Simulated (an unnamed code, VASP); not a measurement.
## Si4Ni2Cl in VASP and in the unnamed code

File INCAR:

```
SYSTEM = Si4Ni2Cl
PREC = Accurate
ENCUT = 520
EDIFF = 1E-6
ISMEAR = 0
SIGMA = 0.1
LREAL = .False.
LASPH = .True.
NELM = 60
ALGO = Normal
ISIF = 2
LWAVE = .False.
LCHARG = .False.
LDIPOL = .True.
IDIPOL = 3
DIPOL = 0.5 0.5 0.322
GGA = PE
IVDW = 12
NBANDS = 30
```

File KPOINTS:

```
Automatic mesh
0
Gamma
  9 9 1
  0 0 0
```

Contents of POSCAR:

```
Si4Ni2Cl
1.0
    3.8050033500      0.0000000000      0.0000000000
   -1.9025016750      3.2952295626      0.0000000000
    0.0000000000      0.0000000000     21.9577179380
Si Ni Cl
4 2 1
Direct
    0.0000000000      0.0000000000      0.1821682932
    0.3333333333      0.6666666667      0.2529127174
    0.6666666667      0.3333333333      0.3239192436
    0.0000000000      0.0000000000      0.3897362177
    0.6666666667      0.3333333333      0.2175405053
    0.3333333333      0.6666666667      0.3579573843
    0.0000000000      0.0000000000      0.5309166449
```

Input for the unnamed code:

```yaml
crystal:
  lattice:
    - [3.80500335, 0.0, 0.0]
    - [-1.902501675, 3.2952295626, 0.0]
    - [0.0, 0.0, 21.957717938]
  atoms:
    - { symbol: Si, position: [0.0, 0.0, 0.1821682932] }
    - { symbol: Ni, position: [0.6666666667, 0.3333333333, 0.2175405053] }
    - { symbol: Si, position: [0.3333333333, 0.6666666667, 0.2529127174] }
    - { symbol: Si, position: [0.6666666667, 0.3333333333, 0.3239192436] }
    - { symbol: Ni, position: [0.3333333333, 0.6666666667, 0.3579573843] }
    - { symbol: Si, position: [0.0, 0.0, 0.3897362177] }
    - { symbol: Cl, position: [0.0, 0.0, 0.5309166449] }
basis:
  ecutwfc: 420
kpoints:
  mp_grid: { grid: [9, 9, 1] }
hamiltonian:
  xc: pbe
  pseudopotentials: { kind: paw, paw: { folder: soft_1 } }
  dispersion: d3bj
scf:
  occupations: { method: gaussian, width: 0.1 }
output:
  forces: true
  eigenvalues: true
efield:
  axis: 3
  dipole_correction: true
  ramp_width: 0.04
```

Alike in both runs: task single point; functional PBE; dispersion D3(BJ); k mesh 9 × 9 × 1; occupations gaussian, width 0.1 eV; no spin polarisation.

|  | VASP | unnamed code |
| --- | --- | --- |
| version | VASP 6.6.1 | unnamed code |
| potentials or method | VASP PAW PBE potentials, release 64 (Si, Ni, Cl) | scalar-relativistic, plane waves, PAW |
| plane-wave cutoff (eV) | 520 | 420 |
| valence electrons in the cell | 43 | 59 |

|  | VASP | unnamed code | unnamed code less VASP |
| --- | --- | --- | --- |
| gap on the k mesh at the Fermi level (eV) | none | none | - |
| rms of the force components (eV/Å) | 0.552 | 0.552 | +0.0005 |

A gap of «none» marks a metal or a gap that the smearing closes. VASP's potentials hold 43 valence electrons a cell and the unnamed code's 59, so a difference there can come from the potentials and not from the codes.

Run times:

- unnamed code: 17 s of wall time on 1 thread of an Intel Xeon Platinum 8488C (Sapphire Rapids), started by `dft run input.yaml --threads 1 --pin off --max-ram 3072MiB --backend cpu --events-out ev --progress --plain --runs-dir out`.

Each time is that of a single run on a host shared with other jobs, which can slow it. A time includes anything else that the run computed. The unnamed code was a development build. These times show the scale of the cost.
